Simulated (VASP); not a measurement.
Here is a VASP 6.6.1 calculation.

File INCAR:

```
PREC     = Accurate       # precision mode
ENCUT    = 520            # plane-wave cutoff, eV
EDIFF    = 1E-6           # SCF threshold, eV
ISMEAR   = -1             # smearing method
SIGMA    = 0.1            # smearing width, eV
LREAL    = False          # projectors in reciprocal space
LASPH    = True           # aspherical terms in the spheres
NELM     = 60             # most SCF steps
ALGO     = Normal         # electronic algorithm
ISIF     = 2              # what is computed and relaxed
LWAVE    = False          # write WAVECAR
LCHARG   = False          # write CHGCAR
GGA      = PE             # functional
NBANDS   = 34             # bands
```

File KPOINTS:

```
regular mesh
0
Gamma
  17 17 4
```

The input POSCAR:

```
Nb
1.0
    2.9405470705      0.0000000000      0.0000000000
   -1.4702735352      2.5465884640      0.0000000000
    0.0000000000      0.0000000000     10.7817379358
Nb
4
Direct
    1.0000000000      1.0000000000      1.0000000000
    1.0000000000      1.0000000000      0.5000000000
    0.3333333333      0.6666666667      0.2500000000
    0.6666666667      0.3333333333      0.7500000000
```

Potentials or basis: VASP PAW PBE potentials, release 64 (Nb_sv).

Command:

```sh
$ cat potpaw_PBE.64/Nb_sv/POTCAR > POTCAR
$ mpirun -np 1 vasp_std > vasp.out
```

Question: What does it give for the pressure?

Answer: -11.0 GPa.

Question: What does it give for the band gap on the k mesh?

Answer: Zero (bands 26 and 27 overlap by 1.19 eV).

Stress tensor (GPa, compression positive):
```
-11.19   0.00   0.00
  0.00 -11.19   0.00
  0.00   0.00 -10.53
```

Caveat: the cell stands under tension.

Timing: the PBE single point behind this (4 atoms in its input) took 94 s on one MPI rank of Intel Xeon 6975P-C (Granite Rapids). The host was shared with other jobs, which can slow a run.
